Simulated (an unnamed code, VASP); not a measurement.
**One calculation of ZnO, two programs**

INCAR

```
SYSTEM = ZnO
PREC     = Accurate       ! precision mode
ENCUT    = 520            ! plane-wave cutoff, eV
EDIFF    = 1E-6           ! SCF threshold, eV
ISMEAR   = -1             ! smearing method
SIGMA    = 0.05           ! smearing width, eV
LREAL    = .False.        ! projectors in reciprocal space
LASPH    = .True.         ! aspherical terms in the spheres
NELM     = 100            ! most SCF steps
ALGO     = Normal         ! electronic algorithm
ISIF     = 2              ! what is computed and relaxed
LWAVE    = .False.        ! write WAVECAR
LCHARG   = .False.        ! write CHGCAR
GGA      = RE             ! functional
NBANDS   = 26             ! bands
```

File KPOINTS:

```
regular mesh
0
Gamma
  9 9 5
  0 0 0
```

File POSCAR:

```
ZnO
1.0
    3.3130361008      0.0000000000      0.0000000000
   -1.6565180504      2.8691734269      0.0000000000
    0.0000000000      0.0000000000      5.3078076462
Zn O
2 2
Direct
    0.6666666667      0.3333333333      0.0000000000
    0.3333333333      0.6666666667      0.5000000000
    0.3333333333      0.6666666667      0.8790100000
    0.6666666667      0.3333333333      0.3790100000
```

input.yaml

```yaml
crystal:
  lattice:
    - [3.3130361008, 0.0, 0.0]
    - [-1.6565180504, 2.8691734269, 0.0]
    - [0.0, 0.0, 5.3078076462]
  atoms:
    - { symbol: Zn, position: [0.6666666667, 0.3333333333, 0.0] }
    - { symbol: Zn, position: [0.3333333333, 0.6666666667, 0.5] }
    - { symbol: O, position: [0.3333333333, 0.6666666667, 0.87901] }
    - { symbol: O, position: [0.6666666667, 0.3333333333, 0.37901] }
hamiltonian:
  xc: revpbe
  pseudopotentials: { kind: paw }
kpoints:
  mp_grid: { grid: [9, 9, 5] }
scf:
  occupations: { method: fermi_dirac, width: 0.05 }
output:
  forces: true
  stress: true
  eigenvalues: true
```

Alike in both runs: task single point; functional revPBE; k mesh 9 × 9 × 5; occupations fermi-dirac, width 0.05 eV; no spin polarisation.

|  | VASP | unnamed code |
| --- | --- | --- |
| version | VASP 6.6.1 | unnamed code |
| potentials or method | VASP PAW PBE potentials, release 64 (Zn, O) | unnamed-code PAW |
| plane-wave cutoff (eV) | 520 | 420 |
| valence electrons in the cell | 36 | 36 |

|  | VASP | unnamed code | unnamed code less VASP |
| --- | --- | --- | --- |
| gap on the k mesh at the Fermi level (eV) | 0.77 | 0.80 | +0.023 |
| least direct gap on the mesh (eV) | 0.77 | 0.80 | +0.023 |
| pressure (GPa) | 1.1 | 0.3 | -0.88 |
| traceless stress, the component that is largest in VASP (GPa) | 0.97 | 0.93 | -0.036 |
| rms of the force components (eV/Å) | 0.034 | 0.032 | -0.0023 |

VASP's potentials were made for PBE, not for revPBE. Atom by atom the forces differ by 0.002 eV/Å (rms over components).

Noted on the unnamed code's run: odd divisions of the mesh miss points on the zone boundary, where band edges often lie, so the gap on the mesh can be too wide.

Cost of the runs:

|  | VASP | unnamed code |
| --- | --- | --- |
| wall time | not given | 5.7 s |
| run on | 1 core | 2 threads |
| processor | Intel Xeon 8259CL | Intel Xeon at 2.5 GHz (Skylake/Cascade Lake) |
| launch command | `mpirun -np 1 vasp_std > vasp.out` | `dft run input.yaml --threads 2 --pin off --max-ram 5120MiB --backend cpu --events-out ev --progress --plain --runs-dir out` |

Each run was timed once on a shared host, so it is rough. A time includes anything else that the run computed. The unnamed code was a development build. These times show the scale of the cost.
